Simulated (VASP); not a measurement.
# ZnS (F-43m) in VASP: vibrations by perturbation theory with PBE

Aim: the vibrations by perturbation theory of ZnS with PBE.

All numbers are computed with VASP 6.6.1; they aren't measurements. Logs are shortened: lines on timing, memory, paths and dates and some standing lists are left out, and cuts for length are marked.

## (1) The cell of the first run

The structure is cubic, space group F-43m (No. 216). The conventional cell has a = 5.444 Å, b = 5.444 Å, c = 5.444 Å, α = 90.00°, β = 90.00°, γ = 90.00°. Zn (site symmetry -43m) has 4 S at 2.36 Å within 3.1 Å. Within 3.1 Å of S (site symmetry -43m) lie 4 Zn at 2.36 Å.

## (2) Vibrations by perturbation theory, PBE

The input, INCAR:

```
ALGO = Normal ; EDIFF = 1E-8
ENCUT = 500 ; GGA = PE
GGA_COMPAT = False ; IBRION = 8
ISIF = 2 ; ISMEAR = 0
LASPH = True ; LCHARG = False
LEPSILON = True ; LREAL = False
LWAVE = False ; NBANDS = 16
NELM = 120 ; NSW = 1
PREC = Accurate ; SIGMA = 0.01
```

The input, KPOINTS:

```
k-points
0
Gamma
  10 10 10
```

The input, POSCAR:

```
ZnS
1.0
    0.0000000000      2.7217879666      2.7217879666
    2.7217879666      0.0000000000      2.7217879666
    2.7217879666      2.7217879666      0.0000000000
Zn S
1 1
Direct
    0.0000000000      0.0000000000      0.0000000000
    0.7500000000      0.7500000000      0.7500000000
```

Potentials or basis: VASP PAW PBE potentials, release 64 (Zn, S).

Started as:

```sh
cat potpaw_PBE.64/Zn/POTCAR potpaw_PBE.64/S/POTCAR > POTCAR
mpirun -np 1 vasp_std > vasp.out
```

OUTCAR:

```text
EDIFF = 1E-8
   ENCUT = 500
   GGA = PE
   IBRION = 8
   ISIF = 2
   ISMEAR = 0
   LASPH = True
   LEPSILON = True
   LREAL = False
   NELM = 120
   NSW = 1
   PREC = Accurate

 ion  position               nearest neighbor table
   1  0.000  0.000  0.000-   2 2.36   2 2.36   2 2.36   2 2.36
   2  0.750  0.750  0.750-   1 2.36   1 2.36   1 2.36   1 2.36

  LATTYP: Found a face centered cubic cell.
 ALAT       =     5.4435759332

  Lattice vectors:

 A1 = (   0.0000000000,   2.7217879666,   2.7217879666)
 A2 = (   2.7217879666,   0.0000000000,   2.7217879666)
 A3 = (   2.7217879666,   2.7217879666,   0.0000000000)

Analysis of symmetry for initial positions (statically):
=====================================================================
 Subroutine PRICEL returns:
 Original cell was already a primitive cell.

 Routine SETGRP: Setting up the symmetry group for a
 face centered cubic supercell.

 Subroutine GETGRP returns: Found 24 space group operations
 (whereof 24 operations were pure point group operations)
 out of a pool of 48 trial point group operations.

The static configuration has the point symmetry T_d .

Analysis of symmetry for dynamics (positions and initial velocities):
=====================================================================
 Subroutine PRICEL returns:
 Original cell was already a primitive cell.

 Routine SETGRP: Setting up the symmetry group for a
 face centered cubic supercell.

 Subroutine GETGRP returns: Found 24 space group operations
 (whereof 24 operations were pure point group operations)
 out of a pool of 48 trial point group operations.

The dynamic configuration has the point symmetry T_d .

 Subroutine INISYM returns: Found 24 space group operations
 (whereof 24 operations are pure point group operations),
 and found     1 'primitive' translations

----------------------------------------------------------------------------------------

                                     Primitive cell

  volume of cell :      40.3267

  direct lattice vectors                    reciprocal lattice vectors
     0.000000000  2.721787967  2.721787967    -0.183702774  0.183702774  0.183702774
     2.721787967  0.000000000  2.721787967     0.183702774 -0.183702774  0.183702774
     2.721787967  2.721787967  0.000000000     0.183702774  0.183702774 -0.183702774

  length of vectors
     3.849189456  3.849189456  3.849189456     0.318182538  0.318182538  0.318182538

  position of ions in fractional coordinates (direct lattice)
     0.000000000  0.000000000  0.000000000
     0.750000000  0.750000000  0.750000000

  ion indices of the primitive-cell ions
   primitive index   ion index
                 1           1
                 2           2

----------------------------------------------------------------------------------------

 KPOINTS: k-points

Automatic generation of k-mesh.
 Grid dimensions read from file:
 generate k-points for:   10   10   10

 Generating k-lattice:

  Cartesian coordinates                     Fractional coordinates (reciprocal lattice)
    -0.018370277  0.018370277  0.018370277     0.100000000  0.000000000  0.000000000
     0.018370277 -0.018370277  0.018370277     0.000000000  0.100000000  0.000000000
     0.018370277  0.018370277 -0.018370277     0.000000000  0.000000000  0.100000000

  Length of vectors
     0.031818254  0.031818254  0.031818254

  Shift w.r.t. Gamma in fractional coordinates (k-lattice)
     0.000000000  0.000000000  0.000000000

 Subroutine IBZKPT returns following result:
 ===========================================

 Found     47 irreducible k-points:

 Following reciprocal coordinates:
            Coordinates               Weight
  0.000000  0.000000  0.000000      1.000000
  0.100000  0.000000  0.000000      8.000000
[... 560 lines left out ...]
      direct lattice vectors                 reciprocal lattice vectors
     0.000000000  2.721787967  2.721787967    -0.183702774  0.183702774  0.183702774
     2.721787967  0.000000000  2.721787967     0.183702774 -0.183702774  0.183702774
     2.721787967  2.721787967  0.000000000     0.183702774  0.183702774 -0.183702774

 POSITION                                       TOTAL-FORCE (eV/Angst)
 -----------------------------------------------------------------------------------
      0.00000      0.00000      0.00000        -0.000000     -0.000000     -0.000000
      4.08268      4.08268      4.08268         0.000000      0.000000      0.000000
 -----------------------------------------------------------------------------------
    total drift:                               -0.000000     -0.000000     -0.000000

  FREE ENERGIE OF THE ION-ELECTRON SYSTEM (eV)
  ---------------------------------------------------
  free  energy   TOTEN  =        -6.8523512427 eV

  energy  without entropy=       -6.8523512427  energy(sigma->0) =       -6.85235124

 HEAD OF MICROSCOPIC STATIC DIELECTRIC TENSOR (INDEPENDENT PARTICLE, excluding Hartree and local field effects)
 ------------------------------------------------------
           6.330281     0.000000    -0.000000
          -0.000000     6.330281     0.000000
          -0.000000     0.000000     6.330281
 ------------------------------------------------------

 Free energy of the ion-electron system (eV)
  ---------------------------------------------------
  ---------------------------------------------------
  free energy    TOTEN  =        -0.59761982 eV

  energy without entropy =       -0.59761982

------------------------ aborting loop because EDIFF is reached ----------------------------------------

--------------------------------------- Ionic step        2  -------------------------------------------

------------------------ aborting loop because EDIFF is reached ----------------------------------------

--------------------------------------- Ionic step        3  -------------------------------------------

------------------------ aborting loop because EDIFF is reached ----------------------------------------

 PIEZOELECTRIC TENSOR FIELD DIRECTION 3  (e Angst)
 -----------------------------------------------------------------------------
    -0.00086  1.71736  0.00000           ( -0.00000 -0.01770  0.00000)
     1.71736 -0.00086  0.00000           ( -0.01770 -0.00000  0.00000)
     0.00000  0.00000 -0.00008           (  0.00000  0.00000 -0.00000)

 PIEZOELECTRIC TENSOR FIELD DIRECTION 3  (C/m^2)
 -----------------------------------------------------------------------------
    -0.00034  0.68231  0.00000
     0.68231 -0.00034  0.00000
     0.00000  0.00000 -0.00003

--------------------------------------- Ionic step        4  -------------------------------------------

------------------------ aborting loop because EDIFF is reached ----------------------------------------

[... ionic steps 5 to 6 ...]

--------------------------------------- Ionic step        7  -------------------------------------------

 Free energy of the ion-electron system (eV)
  ---------------------------------------------------
  ---------------------------------------------------
  free energy    TOTEN  =        -0.10580123 eV

  energy without entropy =       -0.10580123

------------------------ aborting loop because EDIFF is reached ----------------------------------------

 INTERNAL STRAIN TENSOR  FOR ION    2  DIRECTION 1   (eV/Angst):
 -----------------------------------------------------------------------------
    -0.01202  0.00000  0.00000
     0.00000  0.01260  4.78564
     0.00000  4.78564  0.01260

 MACROSCOPIC STATIC DIELECTRIC TENSOR (including local field effects in DFT)
 ------------------------------------------------------
           5.947619    -0.000000     0.000000
           0.000000     5.947619     0.000000
           0.000000     0.000000     5.947619
 ------------------------------------------------------

 PIEZOELECTRIC TENSOR (including local field effects)  for field in x, y, z        (e  Angst)
          XX          YY          ZZ          XY          YZ          ZX
  --------------------------------------------------------------------------------
  x    -0.00000    -0.00000    -0.00000     0.00000     1.72781     0.00000
  y    -0.00000    -0.00000     0.00000    -0.00000     0.00000     1.72781
  z    -0.00000    -0.00000     0.00000     1.72781    -0.00000     0.00000

 PIEZOELECTRIC TENSOR (including local field effects)  for field in x, y, z        (C/m^2)
          XX          YY          ZZ          XY          YZ          ZX
  --------------------------------------------------------------------------------
  x    -0.00000    -0.00000    -0.00000     0.00000     0.68646     0.00000
  y    -0.00000    -0.00000     0.00000    -0.00000     0.00000     0.68646
  z    -0.00000    -0.00000     0.00000     0.68646    -0.00000     0.00000

 BORN EFFECTIVE CHARGES (including local field effects) (in |e|, cummulative output)
 ---------------------------------------------------------------------------------
 ion    1
    1     2.03678     0.00000     0.00000
    2     0.00000     2.03678     0.00000
    3     0.00000    -0.00000     2.03678
 ion    2
    1    -2.03678     0.00000     0.00000
    2     0.00000    -2.03678     0.00000
    3     0.00000     0.00000    -2.03678

 INTERNAL STRAIN TENSOR FOR ION    2 for displacements in x,y,z  (eV/Angst):
          X           Y           Z          XY          YZ          ZX
  --------------------------------------------------------------------------------
  x     0.00000    -0.00000    -0.00000     0.00000     4.78564     0.00000
  y    -0.00000     0.00000    -0.00000     0.00000     0.00000     4.78564
  z    -0.00000    -0.00000     0.00000     4.78564     0.00000     0.00000

 SECOND DERIVATIVES (NOT SYMMETRIZED)
 ------------------------------------
               1X          1Y          1Z          2X          2Y          2Z
  1X    -5.306899    0.000000    0.000000    5.306899    0.000000    0.000000
  1Y     0.000000   -5.306899    0.000000    0.000000    5.306899    0.000000
  1Z     0.000000    0.000000   -5.306899    0.000000    0.000000    5.306899
  2X     5.387840    0.000000    0.000000   -5.387840    0.000000    0.000000
  2Y     0.000000    5.387840    0.000000    0.000000   -5.387840    0.000000
  2Z     0.000000    0.000000    5.387840    0.000000    0.000000   -5.387840

 Eigenvectors and eigenvalues of the dynamical matrix
 ----------------------------------------------------

   1 f  =    7.803888 THz    49.033272 2PiTHz  260.309671 cm-1    32.274271 meV
             X         Y         Z           dx          dy          dz
      0.000000  0.000000  0.000000     0.000000    0.570703    0.000000
      4.082682  4.082682  4.082682     0.000000   -0.821157    0.000000
[... 21 lines left out ...]
   6 f/i=    0.027679 THz     0.173912 2PiTHz    0.923271 cm-1     0.114471 meV
             X         Y         Z           dx          dy          dz
      0.000000  0.000000  0.000000     0.000000    0.000000    0.821157
      4.082682  4.082682  4.082682     0.000000    0.000000    0.570703

--------------------------------------------------------------------------------------------------------

 MACROSCOPIC STATIC DIELECTRIC TENSOR IONIC CONTRIBUTION
 ------------------------------------------------------
           3.481032     0.000000    -0.000000
           0.000000     3.481032    -0.000000
          -0.000000    -0.000000     3.481032
 ------------------------------------------------------

 ELASTIC MODULI CONTR FROM IONIC RELAXATION (kBar)
 Direction    XX          YY          ZZ          XY          YZ          ZX
 --------------------------------------------------------------------------------
 XX          -0.0000      0.0000      0.0000      0.0000     -0.0000      0.0000
 YY           0.0000     -0.0000     -0.0000      0.0000      0.0000     -0.0000
 ZZ           0.0000     -0.0000     -0.0000     -0.0000      0.0000      0.0000
 XY           0.0000      0.0000     -0.0000   -170.0468      0.0000      0.0000
 YZ          -0.0000      0.0000      0.0000      0.0000   -170.0468     -0.0000
 ZX           0.0000     -0.0000      0.0000      0.0000     -0.0000   -170.0468
 --------------------------------------------------------------------------------

 PIEZOELECTRIC TENSOR IONIC CONTR  for field in x, y, z        (C/m^2)
          XX          YY          ZZ          XY          YZ          ZX
  --------------------------------------------------------------------------------
  x    -0.00000     0.00000     0.00000     0.00000    -0.72395    -0.00000
  y     0.00000    -0.00000     0.00000     0.00000    -0.00000    -0.72395
  z     0.00000     0.00000    -0.00000    -0.72395     0.00000     0.00000
```

Wall time 7.6 min (1 thread of Intel Xeon 8481C, shared host); peak memory 0.38 GiB.

Results:

```
Electronic dielectric tensor (diagonal)                 : 5.95
Born charges (mean of the diagonal)                     : Zn +2.04; S -2.04 e
Highest phonon frequency at Γ, LO-TO splitting left out : 260 cm⁻¹
```

Phonon frequencies in cm⁻¹ (negative: imaginary):
```csv
q point,frequencies
"(0.000, 0.000, 0.000)",-1 -1 -1 260 260 260
```

Electronic dielectric tensor:
```
5.95 0.00 0.00
0.00 5.95 0.00
0.00 0.00 5.95
```

Born effective charge tensors (e):
atom 1, Zn
```
2.04 0.00 0.00
0.00 2.04 0.00
0.00 0.00 2.04
```
atom 2, S
```
-2.04  0.00  0.00
 0.00 -2.04  0.00
 0.00  0.00 -2.04
```
